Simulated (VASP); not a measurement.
# Cl (Cmce) in VASP: notebook

The runs below take Cl through single point, relaxation of cell and atoms, with PBEsol.

Everything below comes from runs of VASP 6.6.1. Logs are shortened: lines on timing, memory, paths and dates and some standing lists are left out, and cuts for length are marked.

## (1) The cell of the first run

The structure is orthorhombic, space group Cmce (No. 64). The conventional cell has a = 6.240 Å, b = 4.480 Å, c = 8.260 Å, α = 90.00°, β = 90.00°, γ = 90.00°. Within 2.7 Å of Cl (site symmetry m) lie 1 Cl at 2.02 Å.

## (2) Single point, PBEsol

The input, INCAR:

```
PREC     = Accurate       # precision mode
ENCUT    = 500            # plane-wave cutoff, eV
EDIFF    = 1E-6           # SCF threshold, eV
ISMEAR   = 0              # smearing method
SIGMA    = 0.1            # smearing width, eV
LREAL    = F              # projectors in reciprocal space
LASPH    = T              # aspherical terms in the spheres
NELM     = 120            # most SCF steps
ALGO     = Normal         # electronic algorithm
ISIF     = 2              # what is computed and relaxed
LWAVE    = F              # write WAVECAR
LCHARG   = F              # write CHGCAR
GGA      = PS             # functional
NBANDS   = 22             # bands
GGA_COMPAT= F
```

The input, KPOINTS:

```
Automatic mesh
0
Gamma
  6 6 2
```

The input, POSCAR:

```
Cl
1.0
    3.1200000000     -2.2400000000      0.0000000000
    3.1200000000      2.2400000000      0.0000000000
    0.0000000000      0.0000000000      8.2600000000
Cl
4
Direct
    0.1300000000      0.8700000000      0.1000000000
    0.6300000000      0.3700000000      0.4000000000
    0.8700000000      0.1300000000      0.9000000000
    0.3700000000      0.6300000000      0.6000000000
```

Potentials or basis: VASP PAW PBE potentials, release 64 (Cl).

Launch:

```console
> cat potpaw_PBE.64/Cl/POTCAR > POTCAR
> mpirun -np 1 vasp_std > vasp.out
```

OUTCAR:

```text
PREC = Accurate
   ENCUT = 500
   EDIFF = 1E-6
   ISMEAR = 0
   LREAL = F
   LASPH = T
   NELM = 120
   ISIF = 2
   GGA = PS

 ion  position               nearest neighbor table
   1  0.130  0.870  0.100-   3 2.02
   2  0.630  0.370  0.400-   4 2.02
   3  0.870  0.130  0.900-   1 2.02
   4  0.370  0.630  0.600-   2 2.02

  LATTYP: Found a base centered orthorhombic cell.
 ALAT       =     4.4800000000
 B/A-ratio  =     1.3928571429
 C/A-ratio  =     1.8437500000

  Lattice vectors:

 A1 = (  -3.1200000000,  -2.2400000000,   0.0000000000)
 A2 = (   3.1200000000,  -2.2400000000,   0.0000000000)
 A3 = (   0.0000000000,   0.0000000000,   8.2600000000)

Analysis of symmetry for initial positions (statically):
=====================================================================
 Subroutine PRICEL returns:
 Original cell was already a primitive cell.

 Routine SETGRP: Setting up the symmetry group for a
 base centered orthorhombic supercell.

 Subroutine GETGRP returns: Found  8 space group operations
 (whereof  4 operations were pure point group operations)
 out of a pool of  8 trial point group operations.

The static configuration has the point symmetry C_2h.
 The point group associated with its full space group is D_2h.

Analysis of symmetry for dynamics (positions and initial velocities):
=====================================================================
 Subroutine PRICEL returns:
 Original cell was already a primitive cell.

 Routine SETGRP: Setting up the symmetry group for a
 base centered orthorhombic supercell.

 Subroutine GETGRP returns: Found  8 space group operations
 (whereof  4 operations were pure point group operations)
 out of a pool of  8 trial point group operations.

The dynamic configuration has the point symmetry C_2h.
 The point group associated with its full space group is D_2h.

 Subroutine INISYM returns: Found  8 space group operations
 (whereof  4 operations are pure point group operations),
 and found     1 'primitive' translations

----------------------------------------------------------------------------------------

                                     Primitive cell

  volume of cell :     115.4550

  direct lattice vectors                    reciprocal lattice vectors
     3.120000000 -2.240000000  0.000000000     0.160256410 -0.223214286  0.000000000
     3.120000000  2.240000000  0.000000000     0.160256410  0.223214286  0.000000000
     0.000000000  0.000000000  8.260000000     0.000000000  0.000000000  0.121065375

  length of vectors
     3.840833243  3.840833243  8.260000000     0.274784887  0.274784887  0.121065375

  position of ions in fractional coordinates (direct lattice)
     0.130000000  0.870000000  0.100000000
     0.630000000  0.370000000  0.400000000
     0.870000000  0.130000000  0.900000000
     0.370000000  0.630000000  0.600000000

  ion indices of the primitive-cell ions
   primitive index   ion index
                 1           1
                 2           2
                 3           3
                 4           4

----------------------------------------------------------------------------------------

 KPOINTS: Automatic mesh

Automatic generation of k-mesh.
 Grid dimensions read from file:
 generate k-points for:    6    6    2

 Generating k-lattice:

  Cartesian coordinates                     Fractional coordinates (reciprocal lattice)
     0.026709402 -0.037202381  0.000000000     0.166666667 -0.000000000  0.000000000
     0.026709402  0.037202381  0.000000000    -0.000000000  0.166666667  0.000000000
     0.000000000  0.000000000  0.060532688     0.000000000  0.000000000  0.500000000

  Length of vectors
     0.045797481  0.045797481  0.060532688

  Shift w.r.t. Gamma in fractional coordinates (k-lattice)
     0.000000000  0.000000000  0.000000000

 Subroutine IBZKPT returns following result:
 ===========================================

 Found     26 irreducible k-points:

 Following reciprocal coordinates:
            Coordinates               Weight
  0.000000  0.000000  0.000000      1.000000
  0.166667 -0.000000  0.000000      4.000000
  0.333333  0.000000  0.000000      4.000000
  0.500000  0.000000  0.000000      2.000000
  0.166667  0.166667  0.000000      2.000000
  0.333333  0.166667  0.000000      4.000000
[... 16 lines left out ...]
  0.333333  0.333333  0.500000      2.000000
  0.500000  0.333333  0.500000      4.000000
 [... further k-points ...]
   k-points           NKPTS =     26   k-points in BZ     NKDIM =     26   number of bands    NBANDS=     22
   number of dos      NEDOS =    301   number of ions     NIONS =      4
   total plane-waves  NPLWV =  47040
   dimension x,y,z NGX =    28 NGY =   28 NGZ =   60
   dimension x,y,z NGXF=    56 NGYF=   56 NGZF=  120
   ions per type =               4
   NGX,Y,Z   is equivalent  to a cutoff of  12.12, 12.12, 12.08 a.u.
   NGXF,Y,Z  is equivalent  to a cutoff of  24.24, 24.24, 24.15 a.u.
 SYSTEM =  unknown system
   PREC   = accura    normal or accurate (medium, high low for compatibility)
   ISTART =      0    job   : 0-new  1-cont  2-samecut
   ICHARG =      2    charge: 1-file 2-atom 10-const
   ISPIN  =      1    spin polarized calculation?
   LNONCOLLINEAR =      F non collinear calculations
   LSORBIT =      F    spin-orbit coupling
   LASPH  =      T    aspherical Exc in radial PAW
   ENCUT  =  500.0 eV  36.75 Ry    6.06 a.u.   7.00  7.00 15.06*2*pi/ulx,y,z
   NELM   =    120;   NELMIN=  2; NELMDL= -5     # of ELM steps
   EDIFF  = 0.1E-05   stopping-criterion for ELM
   LREAL  =      F    real-space projection
[... 7 lines left out ...]
   TEBEG  =    0.0;   TEEND  =   0.0 temperature during run
   PSTRESS=    0.0 pullay stress
   NELECT =      28.0000    total number of electrons
   NUPDOWN=      -1.0000    fix difference up-down
   EMIN   =  10.00;   EMAX   =-10.00  energy-range for DOS
   EFERMI =   0.00;   METHOD = LEGACY
   ISMEAR =     0;   SIGMA  =   0.10  broadening in eV -4-tet -1-fermi 0-gaus
   EFERMI_NEDOS =   21; number of points for ismear=-14 and -15
   IALGO  =     38    algorithm
   IMIX   =      4    mixing-type and parameters
     AMIX     =   0.40;   BMIX     =  1.00
     AMIX_MAG =   1.60;   BMIX_MAG =  1.00
  volume/ion in A,a.u.               =      28.86       194.78
  Fermi-wavevector in a.u.,A,eV,Ry     =   1.020916  1.929251 14.180934  1.042269
  Thomas-Fermi vector in A             =   2.154512
   LORBIT       =      0    0 simple, 1 ext, 2 COOP (PROOUT), +10 PAW based schemes
   GGA     = PS    functional components
   LHFCALC =     F    Hartree Fock is set to
   AEXX    =    0.0000 exact exchange contribution
   IVDW    =     0    specifies the selected vdW correction
   LEPSILON=     F    determine dielectric tensor
   LRPA    =     F    only Hartree local field effects (RPA)
 non-spin polarized calculation
 Gauss-broadening in eV      SIGMA  =   0.10
  energy-cutoff  :      500.00
  volume of cell :      115.45
 maximum number of plane-waves:      2960
   NGX = 13   NGY = 13   NGZ = 31

 number of electron      28.0000008 magnetization

 Free energy of the ion-electron system (eV)
  ---------------------------------------------------
  ext. energy  EPLUGINS =         0.00000000
  ---------------------------------------------------
  free energy    TOTEN  =        -7.95922173 eV

  energy without entropy =       -7.95922173  energy(sigma->0) =       -7.95922173

 E-fermi :  -0.0981     XC(G=0):  -7.9548

 val. band max:       -0.6023203304   @ k =   0.5000   0.0000   0.5000
 cond. band min:       1.8294169987   @ k =   0.0000   0.0000   0.0000
 fundamental gap:      2.4317373291
 Fermi energy:        -0.0980574028

 k-point     1 :       0.0000    0.0000    0.0000
  band No.  band energies     occupation
      1     -17.1617      2.00000
      2     -16.9575      2.00000
      3     -13.1989      2.00000
      4     -12.6505      2.00000
      5      -5.9220      2.00000
      6      -5.0898      2.00000
[... 14 lines left out ...]
     21       9.5166      0.00000
     22       9.8400      0.00000

 k-point     2 :       0.1667   -0.0000    0.0000
  band No.  band energies     occupation
      1     -17.1113      2.00000
      2     -16.9322      2.00000
      3     -13.1656      2.00000
      4     -12.6948      2.00000
      5      -5.9141      2.00000
      6      -5.1521      2.00000
[... 14 lines left out ...]
     21       9.3798      0.00000
     22       9.9644      0.00000

 k-point     3 :       0.3333    0.0000    0.0000
  band No.  band energies     occupation
      1     -16.9966      2.00000
      2     -16.8905      2.00000
      3     -13.0776      2.00000
      4     -12.8113      2.00000
      5      -5.8571      2.00000
      6      -5.3595      2.00000
[... 14 lines left out ...]
     21       9.8169      0.00000
     22      10.5887      0.00000

 k-point     4 :       0.5000    0.0000    0.0000
  band No.  band energies     occupation
      1     -16.9031      2.00000
      2     -16.9031      2.00000
      3     -12.9533      2.00000
      4     -12.9533      2.00000
      5      -5.6619      2.00000
      6      -5.6619      2.00000
[... 14 lines left out ...]
     21      10.3176      0.00000
     22      10.3176      0.00000

 k-point     5 :       0.1667    0.1667    0.0000
  band No.  band energies     occupation
      1     -17.1015      2.00000
      2     -16.9117      2.00000
      3     -13.1541      2.00000
      4     -12.6562      2.00000
      5      -5.8864      2.00000
      6      -5.1432      2.00000
[... 14 lines left out ...]
     21       9.8486      0.00000
     22      10.1691      0.00000

 k-point     6 :       0.3333    0.1667    0.0000
  band No.  band energies     occupation
      1     -17.0164      2.00000
      2     -16.8643      2.00000
      3     -13.0937      2.00000
      4     -12.7109      2.00000
      5      -5.8465      2.00000
      6      -5.2470      2.00000
[... 14 lines left out ...]
     21       9.4873      0.00000
     22      10.0373      0.00000

 k-point     7 :       0.5000    0.1667    0.0000
  band No.  band energies     occupation
      1     -16.9235      2.00000
      2     -16.8523      2.00000
      3     -13.0098      2.00000
      4     -12.8438      2.00000
      5      -5.7441      2.00000
      6      -5.4867      2.00000
[... 324 lines left out ...]
      6      -5.5597      2.00000
[... 14 lines left out ...]
     21       9.5996      0.00000
     22       9.5996      0.00000

 k-point    21 :      -0.3333    0.1667    0.5000
  band No.  band energies     occupation
      1     -16.9039      2.00000
      2     -16.9039      2.00000
      3     -12.9524      2.00000
      4     -12.9524      2.00000
      5      -5.5564      2.00000
      6      -5.5564      2.00000
[... 14 lines left out ...]
     21       9.8173      0.00000
     22       9.8173      0.00000

 k-point    22 :      -0.1667    0.1667    0.5000
  band No.  band energies     occupation
      1     -16.9732      2.00000
      2     -16.9732      2.00000
      3     -12.9529      2.00000
      4     -12.9529      2.00000
      5      -5.5739      2.00000
      6      -5.5739      2.00000
[... 14 lines left out ...]
     21       9.7680      0.00000
     22       9.7680      0.00000

 k-point    23 :       0.3333    0.3333    0.5000
  band No.  band energies     occupation
      1     -16.9003      2.00000
      2     -16.9003      2.00000
      3     -12.8659      2.00000
      4     -12.8659      2.00000
      5      -5.5557      2.00000
      6      -5.5557      2.00000
[... 14 lines left out ...]
     21       9.8287      0.00000
     22       9.8288      0.00000

 k-point    24 :       0.5000    0.3333    0.5000
  band No.  band energies     occupation
      1     -16.8587      2.00000
      2     -16.8587      2.00000
      3     -12.8731      2.00000
      4     -12.8731      2.00000
      5      -5.5491      2.00000
      6      -5.5491      2.00000
[... 14 lines left out ...]
     21       9.7193      0.00000
     22       9.7193      0.00000

 [... further k-points ...]

------------------------ aborting loop because EDIFF is reached ----------------------------------------

  FORCE on cell =-STRESS in cart. coord.  units (eV):
  Direction    XX          YY          ZZ          XY          YZ          ZX
  --------------------------------------------------------------------------------------
  -------------------------------------------------------------------------------------
  Total        0.1359295     -1.1229880     -1.8874247      0.0000000      0.0000000      0.0000000
  in kB        1.8863042    -15.5837882    -26.1919330      0.0000000      0.0000000      0.0000000
  external PRESSURE =     -13.2964723 kB  Pullay stress =       0.0000000 kB

 VOLUME and BASIS-vectors are now :
 -----------------------------------------------------------------------------
  energy-cutoff  :      500.00
  volume of cell :      115.45
      direct lattice vectors                 reciprocal lattice vectors
     3.120000000 -2.240000000  0.000000000     0.160256410 -0.223214286  0.000000000
     3.120000000  2.240000000  0.000000000     0.160256410  0.223214286  0.000000000
     0.000000000  0.000000000  8.260000000     0.000000000  0.000000000  0.121065375

 POSITION                                       TOTAL-FORCE (eV/Angst)
 -----------------------------------------------------------------------------------
      3.12000      1.65760      0.82600         0.000000      0.298375     -0.250167
      3.12000     -0.58240      3.30400         0.000000      0.298375      0.250167
      3.12000     -1.65760      7.43400         0.000000     -0.298375      0.250167
      3.12000      0.58240      4.95600         0.000000     -0.298375     -0.250167
 -----------------------------------------------------------------------------------
    total drift:                               -0.000000     -0.000000     -0.000000

  FREE ENERGIE OF THE ION-ELECTRON SYSTEM (eV)
  ---------------------------------------------------
  free  energy   TOTEN  =        -7.9592217300 eV

  energy  without entropy=       -7.9592217300  energy(sigma->0) =       -7.95922173
```

It took 53 s on 1 thread of Intel Xeon 8481C, shared host; peak memory 0.21 GiB.

Results:

```
Free energy            : -7.9592 eV
Pressure               : -1.3 GPa
Largest force          : 0.389 eV/Å
Band gap on the k mesh : 2.43 eV (least direct gap 2.47 eV)
```

Forces on the atoms (eV/Å):
```
Cl   0.000  0.298 -0.250
Cl   0.000  0.298  0.250
Cl   0.000 -0.298  0.250
Cl   0.000 -0.298 -0.250
```

Levels at points of the mesh, in eV from the valence-band top:
```tsv
k point	band 12	band 13	band 14	band 15	band 16	band 17
(0.00, 0.00, 0.00)	-0.42	-0.14	-0.04	2.43	3.04	6.76
(0.50, 0.00, 0.00)	-0.54	-0.14	-0.14	2.84	2.84	8.24
(0.50, 0.50, 0.00)	-0.91	-0.38	-0.02	2.52	2.73	8.51
(0.00, 0.00, 0.50)	-0.66	-0.09	-0.09	2.65	2.65	7.34
(0.50, 0.00, 0.50)	-0.45	0.00	0.00	2.73	2.73	8.46
(0.50, 0.50, 0.50)	-0.72	-0.49	-0.49	2.56	2.56	8.84
```

Caveat: this functional lacks dispersion, which holds the molecules together, so the pressure and a relaxed volume are unreliable; the PAW data sets were made with another functional, which shifts forces and pressure a little.

## (3) Relaxation of cell and atoms, PBEsol

This run uses another cell than the first one, of 26.69 Å³/atom.

The input, INCAR:

```
SYSTEM = Cl
ALGO = Normal
EDIFF = 1E-7
EDIFFG = -0.01
ENCUT = 500
GGA = PS
GGA_COMPAT = .False.
IBRION = 2
ISIF = 3
ISMEAR = 0
LASPH = .True.
LCHARG = .False.
LREAL = .False.
LWAVE = .False.
NELM = 120
NELMIN = 4
NSW = 100
PREC = Accurate
SIGMA = 0.02
```

The input, KPOINTS:

```
k-points
0
Gamma
  8 8 4
  0 0 0
```

The input, POSCAR:

```
Cl
1.0
    3.4414846128     -1.9384623420      0.0000000000
    3.4414846128      1.9384623420      0.0000000000
    0.0000000000      0.0000000000      8.0007836803
Cl
4
Direct
    0.1268747378      0.8731252622      0.1112476718
    0.6268747378      0.3731252622      0.3887523282
    0.8731252622      0.1268747378      0.8887523282
    0.3731252622      0.6268747378      0.6112476718
```

Potentials or basis: VASP PAW PBE potentials, release 64 (Cl).

Launch:

```console
> cat potpaw_PBE.64/Cl/POTCAR > POTCAR
> mpirun -np 1 vasp_std > vasp.out
```

Wall time 6.8 min (1 thread of Oxide Virtual Turin-like, shared host); peak memory 0.23 GiB.

The run converged. Its results:

* Free energy: -8.0602 eV
* Relaxed volume: 26.74 Å³/atom
* Relaxed cell: a = 3.948 Å, b = 3.948 Å, c = 8.012 Å, α = 90.00°, β = 90.00°, γ = 58.95°
* Space group after relaxing (to 0.1 Å): Cmce (No. 64)
* Energy gained by relaxing: 0.5 meV/atom
* Ionic steps: 5
* Pressure after relaxing: 0.0 GPa
* Largest force after relaxing: 0.005 eV/Å
* Band gap on the k mesh: 2.13 eV

Forces in eV/Å, atoms in the order of the input:
```
Cl   0.000  0.005  0.001
Cl   0.000  0.005 -0.001
Cl   0.000 -0.005 -0.001
Cl   0.000 -0.005  0.001
```

Stress tensor (GPa, compression positive):
```
-0.04  0.00  0.00
 0.00  0.03  0.00
 0.00  0.00  0.04
```

Step by step:
```csv
step,energy change (eV),largest force (eV/Å),pressure (GPa),volume (Å³)
1,0.0000,0.1480,-0.28,106.75
2,0.0012,0.1629,0.55,106.04
3,-0.0014,0.0217,0.07,106.45
4,-0.0016,0.0166,0.05,106.58
5,-0.0019,0.0055,0.01,106.98
```

Final structure:
```cif
data_structure
_symmetry_space_group_name_H-M 'P 1'
_symmetry_Int_Tables_number 1
_cell_length_a 3.9478
_cell_length_b 3.9478
_cell_length_c 8.0122
_cell_angle_alpha 90.000
_cell_angle_beta 90.000
_cell_angle_gamma 58.946
_cell_volume 106.98
loop_
_atom_site_label
_atom_site_type_symbol
_atom_site_fract_x
_atom_site_fract_y
_atom_site_fract_z
_atom_site_occupancy
Cl1 Cl 0.12622 0.87378 0.11035 1
Cl2 Cl 0.62622 0.37378 0.38965 1
Cl3 Cl 0.87378 0.12622 0.88965 1
Cl4 Cl 0.37378 0.62622 0.61035 1
```

Levels at points of the mesh, in eV from the valence-band top:
```
           k point  band 11  band 12  band 13  band 14  band 15  band 16  band 17  band 18
(0.00, 0.00, 0.00)    -1.18    -0.49    -0.45     0.00     2.13     3.12     6.37     6.85
(0.50, 0.00, 0.00)    -1.08    -1.08    -0.54    -0.54     3.01     3.01     7.61     7.61
(0.50, 0.50, 0.00)    -1.64    -1.31    -0.52    -0.21     2.18     3.00     8.05     8.17
(0.00, 0.00, 0.50)    -1.02    -1.02    -0.21    -0.21     2.54     2.54     6.86     6.86
(0.50, 0.00, 0.50)    -0.71    -0.71    -0.18    -0.18     2.56     2.56     7.93     7.93
(0.50, 0.50, 0.50)    -1.08    -1.08    -0.87    -0.87     2.52     2.52     8.86     8.86
```

Caveat: this functional lacks dispersion, which holds the molecules together, so the pressure and a relaxed volume are unreliable; the PAW data sets were made with another functional, which shifts forces and pressure a little.
